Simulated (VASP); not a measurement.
MoW3, 4 atoms in the cell. It takes space group Fm-3m (No. 225, cubic). The conventional cell has a = 6.561 Å, b = 6.561 Å, c = 6.561 Å, α = 90.00°, β = 90.00°, γ = 90.00°. Within 3.7 Å of Mo (site symmetry m-3m) lie 14 W at 2.84 to 3.28 Å. W (site symmetry -43m) has 4 Mo at 2.84 Å and 10 W at 2.84 to 3.28 Å within 3.7 Å. W (site symmetry m-3m) has 8 W at 2.84 Å and 6 Mo at 3.28 Å within 3.7 Å. 

* Program: VASP 6.6.1
* Task: single point
* Functional: PBE
* Potentials or basis: VASP PAW PBE potentials, release 64 (Mo_sv, W_sv)
* Cutoff: 500 eV
* k mesh: 10 × 10 × 10
* Occupations: gaussian, width 0.1 eV
* Spin: no spin polarisation
* Dipole correction: no
* Further INCAR settings: ALGO = Normal; EDIFF = 1e-06; NBANDS = 36

Potentials or basis: VASP PAW PBE potentials, release 64 (Mo_sv, W_sv).

Run with:

```bash
$ cat potpaw_PBE.64/Mo_sv/POTCAR potpaw_PBE.64/W_sv/POTCAR > POTCAR
$ mpirun -np 1 vasp_std > vasp.out
```

Hardware: 1 thread of Intel(R) Xeon(R) Processor (Emerald Rapids), with other jobs on the host.

How long does it take, and how much memory?

Wall time 110 s on 1 thread of Intel(R) Xeon(R) Processor (Emerald Rapids), on a shared host, peak memory 0.26 GiB. Counts: scf iterations 13, k points 47.
